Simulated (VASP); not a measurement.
# NbTe2 in VASP: a series of runs

Runs on NbTe2. Level: PBE+D3(BJ). Tasks: single point.

Everything below comes from runs of VASP 6.6.1. Logs are shortened: lines on timing, memory, paths and dates and some standing lists are left out, and cuts for length are marked.

### 1 The cell of the first run

The cell holds a slab with vacuum, 3 atoms: a = 3.498 Å, b = 3.498 Å, c = 32.000 Å, α = 90.00°, β = 90.00°, γ = 120.00°.

### 2 Single point, PBE+D3(BJ)

INCAR

```
SYSTEM = NbTe2
ALGO = Normal
DIPOL = 0.5 0.5 0.500
EDIFF = 1E-6
ENCUT = 400
GGA = PE
GGA_COMPAT = .False.
IDIPOL = 3
ISIF = 2
ISMEAR = 0
IVDW = 12
LASPH = .True.
LCHARG = .True.
LDIPOL = .True.
LELF = .True.
LREAL = .False.
LVACPOTAV = .True.
LVHAR = .True.
LWAVE = .False.
NBANDS = 20
NELM = 120
NELMDL = -8
PREC = Accurate
SIGMA = 0.1
```

KPOINTS

```
k-points
0
Gamma
  15 15 1
  0 0 0
```

POSCAR

```
NbTe2
1.0
    3.4980000000      0.0000000000      0.0000000000
   -1.7490000000      3.0293568624      0.0000000000
    0.0000000000      0.0000000000     32.0000000000
Nb Te
1 2
Direct
    0.0000000000      0.0000000000      0.5000000000
    0.3333333333      0.6666666667      0.5606718750
    0.6666666667      0.3333333333      0.4393281250
```

Potentials or basis: VASP PAW PBE potentials, release 64 (Nb_sv, Te).

On the command line:

```
$ cat potpaw_PBE.64/Nb_sv/POTCAR potpaw_PBE.64/Te/POTCAR > POTCAR
$ mpirun -np 1 vasp_std > vasp.out
```

OUTCAR:

```text
SYSTEM = NbTe2
   EDIFF = 1E-6
   ENCUT = 400
   GGA = PE
   ISIF = 2
   ISMEAR = 0
   IVDW = 12
   LASPH = .True.
   LREAL = .False.
   NELM = 120
   NELMDL = -8
   PREC = Accurate
 IVDW          = 12

 ion  position               nearest neighbor table
   1  0.000  0.000  0.500-   2 2.80   3 2.80   2 2.80   3 2.80   3 2.80   2 2.80
   2  0.333  0.667  0.561-   1 2.80   1 2.80   1 2.80
   3  0.667  0.333  0.439-   1 2.80   1 2.80   1 2.80

  LATTYP: Found a hexagonal cell.
 ALAT       =     3.4980000000
 C/A-ratio  =     9.1480846198

  Lattice vectors:

 A1 = (   3.4980000000,   0.0000000000,   0.0000000000)
 A2 = (  -1.7490000000,   3.0293568624,   0.0000000000)
 A3 = (   0.0000000000,   0.0000000000,  32.0000000000)

Analysis of symmetry for initial positions (statically):
=====================================================================
 Subroutine PRICEL returns:
 Original cell was already a primitive cell.

 Routine SETGRP: Setting up the symmetry group for a
 hexagonal supercell.

 Subroutine GETGRP returns: Found 12 space group operations
 (whereof 12 operations were pure point group operations)
 out of a pool of 24 trial point group operations.

The static configuration has the point symmetry D_3d.

Analysis of symmetry for dynamics (positions and initial velocities):
=====================================================================
 Subroutine PRICEL returns:
 Original cell was already a primitive cell.

 Routine SETGRP: Setting up the symmetry group for a
 hexagonal supercell.

 Subroutine GETGRP returns: Found 12 space group operations
 (whereof 12 operations were pure point group operations)
 out of a pool of 24 trial point group operations.

The dynamic configuration has the point symmetry D_3d.

 Subroutine INISYM returns: Found 12 space group operations
 (whereof 12 operations are pure point group operations),
 and found     1 'primitive' translations

----------------------------------------------------------------------------------------

                                     Primitive cell

  volume of cell :     339.0941

  direct lattice vectors                    reciprocal lattice vectors
     3.498000000  0.000000000  0.000000000     0.285877644  0.165051535  0.000000000
    -1.749000000  3.029356862  0.000000000     0.000000000  0.330103070  0.000000000
     0.000000000  0.000000000 32.000000000     0.000000000  0.000000000  0.031250000

  length of vectors
     3.498000000  3.498000000 32.000000000     0.330103070  0.330103070  0.031250000

  position of ions in fractional coordinates (direct lattice)
     0.000000000  0.000000000  0.500000000
     0.333333333  0.666666667  0.560671875
     0.666666667  0.333333333  0.439328125

  ion indices of the primitive-cell ions
   primitive index   ion index
                 1           1
                 2           2
                 3           3

----------------------------------------------------------------------------------------

 KPOINTS: k-points

Automatic generation of k-mesh.
 Grid dimensions read from file:
 generate k-points for:   15   15    1

 Generating k-lattice:

  Cartesian coordinates                     Fractional coordinates (reciprocal lattice)
     0.019058510  0.011003436  0.000000000     0.066666667  0.000000000  0.000000000
     0.000000000  0.022006871  0.000000000     0.000000000  0.066666667  0.000000000
     0.000000000  0.000000000  0.031250000     0.000000000  0.000000000  1.000000000

  Length of vectors
     0.022006871  0.022006871  0.031250000

  Shift w.r.t. Gamma in fractional coordinates (k-lattice)
     0.000000000  0.000000000  0.000000000

 Subroutine IBZKPT returns following result:
 ===========================================

 Found     27 irreducible k-points:

 Following reciprocal coordinates:
            Coordinates               Weight
  0.000000  0.000000  0.000000      1.000000
  0.066667  0.000000  0.000000      6.000000
  0.133333  0.000000  0.000000      6.000000
  0.200000  0.000000  0.000000      6.000000
  0.266667  0.000000  0.000000      6.000000
  0.333333 -0.000000  0.000000      6.000000
[... 16 lines left out ...]
  0.333333  0.200000  0.000000     12.000000
  0.400000  0.200000  0.000000      6.000000
 [... further k-points ...]
   k-points           NKPTS =     27   k-points in BZ     NKDIM =     27   number of bands    NBANDS=     20
   number of dos      NEDOS =    301   number of ions     NIONS =      3
   total plane-waves  NPLWV = 120960
   dimension x,y,z NGX =    24 NGY =   24 NGZ =  210
   dimension x,y,z NGXF=    48 NGYF=   48 NGZF=  420
   ions per type =               1   2
   NGX,Y,Z   is equivalent  to a cutoff of  11.41, 11.41, 10.91 a.u.
   NGXF,Y,Z  is equivalent  to a cutoff of  22.81, 22.81, 21.82 a.u.
 SYSTEM =  NbTe2
   PREC   = accura    normal or accurate (medium, high low for compatibility)
   ISTART =      0    job   : 0-new  1-cont  2-samecut
   ICHARG =      2    charge: 1-file 2-atom 10-const
   ISPIN  =      1    spin polarized calculation?
   LNONCOLLINEAR =      F non collinear calculations
   LSORBIT =      F    spin-orbit coupling
   LASPH  =      T    aspherical Exc in radial PAW
   ENCUT  =  400.0 eV  29.40 Ry    5.42 a.u.   5.70  5.70 52.18*2*pi/ulx,y,z
   NELM   =    120;   NELMIN=  2; NELMDL= -8     # of ELM steps
   EDIFF  = 0.1E-05   stopping-criterion for ELM
   LREAL  =      F    real-space projection
   EDIFFG = 0.1E-04   stopping-criterion for IOM
   NSW    =      0    number of steps for IOM
   IBRION =     -1    ionic relax: 0-MD 1-quasi-New 2-CG
   NFREE  =      0    steps in history (QN), initial steepest desc. (CG)
   ISIF   =      2    stress and relaxation
   ISYM   =      2    0-nonsym 1-usesym 2-fastsym
   POTIM  = 0.5000    time-step for ionic-motion
   TEBEG  =    0.0;   TEEND  =   0.0 temperature during run
   PSTRESS=    0.0 pullay stress
   NELECT =      25.0000    total number of electrons
   NUPDOWN=      -1.0000    fix difference up-down
   EMIN   =  10.00;   EMAX   =-10.00  energy-range for DOS
   EFERMI =   0.00;   METHOD = LEGACY
   ISMEAR =     0;   SIGMA  =   0.10  broadening in eV -4-tet -1-fermi 0-gaus
   EFERMI_NEDOS =   21; number of points for ismear=-14 and -15
   IALGO  =     38    algorithm
   IMIX   =      4    mixing-type and parameters
     AMIX     =   0.40;   BMIX     =  1.00
     AMIX_MAG =   1.60;   BMIX_MAG =  1.00
  volume/ion in A,a.u.               =     113.03       762.77
  Fermi-wavevector in a.u.,A,eV,Ry     =   0.686459  1.297220  6.411423  0.471226
  Thomas-Fermi vector in A             =   1.766694
   LORBIT       =      0    0 simple, 1 ext, 2 COOP (PROOUT), +10 PAW based schemes
   GGA     = PE    functional components
   LHFCALC =     F    Hartree Fock is set to
   AEXX    =    0.0000 exact exchange contribution
   IVDW    =    12    specifies the selected vdW correction
   LEPSILON=     F    determine dielectric tensor
   LRPA    =     F    only Hartree local field effects (RPA)
 non-spin polarized calculation
 Gauss-broadening in eV      SIGMA  =   0.10
  energy-cutoff  :      400.00
  volume of cell :      339.09
 maximum number of plane-waves:      6192
 NGX is ok and might be reduce to    24
   NGX = 11   NGY = 11   NGZ =105

 number of electron      25.0000001 magnetization

 dipolmoment           0.000000      0.000000     -0.000000 electrons x Angstroem

 Free energy of the ion-electron system (eV)
  ---------------------------------------------------
  ext. energy  EPLUGINS =         0.00000000
  ---------------------------------------------------
  free energy    TOTEN  =       -17.64754045 eV

  energy without entropy =      -17.63537082  energy(sigma->0) =      -17.64145564

 E-fermi :  -1.5777     XC(G=0):  -2.7338

 val. band max:       -1.6203435377   @ k =   0.1333   0.0000   0.0000
 cond. band min:      -1.5041304887   @ k =   0.3333   0.1333   0.0000
 fundamental gap:      0.1162130490
 Fermi energy:        -1.5777091055

 k-point     1 :       0.0000    0.0000    0.0000
  band No.  band energies     occupation
      1     -56.7201      2.00000
      2     -32.7970      2.00000
      3     -32.7305      2.00000
      4     -32.7305      2.00000
      5     -14.3812      2.00000
      6     -13.6799      2.00000
[... 12 lines left out ...]
     19       2.4979      0.00000
     20       2.9595      0.00000

 k-point     2 :       0.0667    0.0000    0.0000
  band No.  band energies     occupation
      1     -56.7193      2.00000
      2     -32.7949      2.00000
      3     -32.7400      2.00000
      4     -32.7327      2.00000
      5     -14.3154      2.00000
      6     -13.6356      2.00000
[... 12 lines left out ...]
     19       2.5139      0.00000
     20       3.0344      0.00000

 k-point     3 :       0.1333    0.0000    0.0000
  band No.  band energies     occupation
      1     -56.7171      2.00000
      2     -32.7890      2.00000
      3     -32.7667      2.00000
      4     -32.7389      2.00000
      5     -14.1214      2.00000
      6     -13.5053      2.00000
[... 12 lines left out ...]
     19       2.7579      0.00000
     20       3.2535      0.00000

 k-point     4 :       0.2000    0.0000    0.0000
  band No.  band energies     occupation
      1     -56.7138      2.00000
      2     -32.8060      2.00000
      3     -32.7801      2.00000
      4     -32.7480      2.00000
      5     -13.8112      2.00000
      6     -13.2973      2.00000
[... 429 lines left out ...]
 k-point    23 :       0.3333    0.2000    0.0000
  band No.  band energies     occupation
      1     -56.7010      2.00000
      2     -32.9156      2.00000
      3     -32.8228      2.00000
      4     -32.7463      2.00000
      5     -12.2412      2.00000
      6     -12.0735      2.00000
[... 12 lines left out ...]
     19       4.1536      0.00000
     20       5.0144      0.00000

 k-point    24 :       0.4000    0.2000    0.0000
  band No.  band energies     occupation
      1     -56.7004      2.00000
      2     -32.9198      2.00000
      3     -32.8278      2.00000
      4     -32.7446      2.00000
      5     -12.1660      2.00000
      6     -11.9433      2.00000
[... 12 lines left out ...]
     19       3.8502      0.00000
     20       5.4419      0.00000

 [... further k-points ...]

------------------------ aborting loop because EDIFF is reached ----------------------------------------

 Edisp (eV)   -1.23676

 E8    (eV) :    -0.6082

  FORCE on cell =-STRESS in cart. coord.  units (eV):
  Direction    XX          YY          ZZ          XY          YZ          ZX
  --------------------------------------------------------------------------------------
  -------------------------------------------------------------------------------------
  Total       1.10163     1.10163    -1.03468     0.00000     0.00000     0.00000
  in kB       5.20507     5.20507    -4.88874     0.00000     0.00000     0.00000
  external pressure =        1.84 kB  Pullay stress =        0.00 kB

 VOLUME and BASIS-vectors are now :
 -----------------------------------------------------------------------------
  energy-cutoff  :      400.00
  volume of cell :      339.09
      direct lattice vectors                 reciprocal lattice vectors
     3.498000000  0.000000000  0.000000000     0.285877644  0.165051535  0.000000000
    -1.749000000  3.029356862  0.000000000     0.000000000  0.330103070  0.000000000
     0.000000000  0.000000000 32.000000000     0.000000000  0.000000000  0.031250000

 POSITION                                       TOTAL-FORCE (eV/Angst)
 -----------------------------------------------------------------------------------
      0.00000      0.00000     16.00000         0.000000      0.000000     -0.000000
     -0.00000      2.01957     17.94150         0.000000     -0.000000     -0.244488
      1.74900      1.00979     14.05850        -0.000000      0.000000      0.244488
 -----------------------------------------------------------------------------------
    total drift:                                0.000000      0.000000      0.000000

  FREE ENERGIE OF THE ION-ELECTRON SYSTEM (eV)
  ---------------------------------------------------
  free  energy   TOTEN  =       -18.8843038230 eV

  energy  without entropy=      -18.8721341980  energy(sigma->0) =      -18.87821901

 vacuum level on the upper side and lower side of the slab         2.920         2.920
```

It took 3.5 min on 1 thread of Intel Xeon 8481C, shared host; peak memory 0.4 GiB.

What came out:

```yaml
Free_energy: -18.8843 eV
Largest_force: 0.244 eV/Å
Band_gap_on_the_k_mesh: zero (an odd number of electrons rules out a gap without spin polarisation)
Dispersion_energy_per_atom: -0.412 eV
```

Forces in eV/Å, atoms in the order of the input:
```
Nb   0.000  0.000  0.000
Te   0.000  0.000 -0.244
Te   0.000  0.000  0.244
```

Caveat: spin-orbit coupling is left out, which moves the levels of the heavy elements; an odd number of electrons without spin polarisation forces a metal; a magnetic or distorted state may lie lower.

### 3 Single point, PBE+D3(BJ)

INCAR

```
PREC = Accurate
ENCUT = 400
EDIFF = 1E-6
ISMEAR = 0
SIGMA = 0.1
LREAL = False
LASPH = True
NELM = 120
ALGO = Normal
ISIF = 2
LWAVE = False
LCHARG = False
LDIPOL = True
IDIPOL = 3
DIPOL = 0.5 0.5 0.500
GGA = PE
IVDW = 12
NBANDS = 20
GGA_COMPAT = False
NELMDL = -8
```

KPOINTS

```
regular mesh
0
Gamma
  15 15 1
```

POSCAR

```
NbTe2
1.0
    3.4980000000      0.0000000000      0.0000000000
   -1.7490000000      3.0293568624      0.0000000000
    0.0000000000      0.0000000000     32.0000000000
Nb Te
1 2
Direct
    0.0000000000      0.0000000000      0.5000000000
    0.3333333333      0.6666666667      0.5545781250
    0.6666666667      0.3333333333      0.4454218750
```

Potentials or basis: VASP PAW PBE potentials, release 64 (Nb_sv, Te).

On the command line:

```
$ cat potpaw_PBE.64/Nb_sv/POTCAR potpaw_PBE.64/Te/POTCAR > POTCAR
$ mpirun -np 1 vasp_std > vasp.out
```

Wall time 3.7 min (1 thread of Intel Xeon 8481C, shared host); peak memory 0.4 GiB.

The run converged. Its results:

```yaml
Free_energy: -18.5092 eV
Largest_force: 2.337 eV/Å
Band_gap_on_the_k_mesh: zero (an odd number of electrons rules out a gap without spin polarisation)
Dispersion_energy_per_atom: -0.431 eV
```

Forces in eV/Å, atoms in the order of the input:
```
Nb   0.000  0.000  0.000
Te   0.000  0.000  2.337
Te   0.000  0.000 -2.337
```

Levels at points of the mesh, in eV from the Fermi level:
```tsv
k point	band 9	band 10	band 11	band 12	band 13	band 14	band 15	band 16	band 17	band 18
(0.00, 0.00, 0.00)	-2.24	-2.13	-0.21	0.14	0.14	1.69	1.69	4.07	4.13	4.70
```

Caveat: spin-orbit coupling is left out, which moves the levels of the heavy elements; an odd number of electrons without spin polarisation forces a metal; a magnetic or distorted state may lie lower.

The gap in the log of VASP goes by the Fermi energy; the results here count the filled bands.